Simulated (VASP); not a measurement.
Crystal: MnHg.

```xyz
4
Lattice="6.5760 0.0000 0.0000 0.0000 3.2880 0.0000 0.0000 0.0000 3.3130" Properties=species:S:1:pos:R:3 pbc="T T T"
Mn    1.6440    1.6440    1.6565
Mn    4.9320    1.6440    1.6565
Hg    0.0000    0.0000    0.0000
Hg    3.2880    0.0000    0.0000
```

Base run:

| Property | Result |
| --- | --- |
| Program | VASP 6.6.1 |
| Functional | PBE |
| Potentials or basis | VASP PAW PBE potentials, release 64 (Mn_pv, Hg) |
| Cutoff | 520 eV |
| k mesh | 4 × 8 × 8 |
| Occupations | fermi-dirac, width 0.05 eV |
| Spin | no spin polarisation |

Its results: band gap on the k mesh zero (bands 25 and 26 overlap by 0.74 eV); pressure -13.3 GPa.

The run is repeated on the same cell with these changes: functional from PBE to r2SCAN; further incar settings from ALGO = Normal; EDIFF = 1e-07; NBANDS = 33 to ALGO = Normal; EDIFF = 1e-06; NBANDS = 33. What comes out?

Band gap on the k mesh zero (bands 25 and 26 overlap by 0.67 eV); pressure -17.1 GPa.

Caveats: the cell stands under tension; spin-orbit coupling is left out, which moves the levels of the heavy elements; the run has no spin polarisation; the PAW data sets were made with another functional, which shifts forces and pressure a little (at least some runs).

Wall times with 4 atoms in the input: PBE single point, 78 s; r2SCAN single point, 4 min. They ran on one MPI rank of Intel Xeon 6975P-C (Granite Rapids). Launch command: `mpirun -np 1 vasp_std > vasp.out`. The times give a sense of scale, and aren't a controlled comparison. The hosts were shared with other jobs.
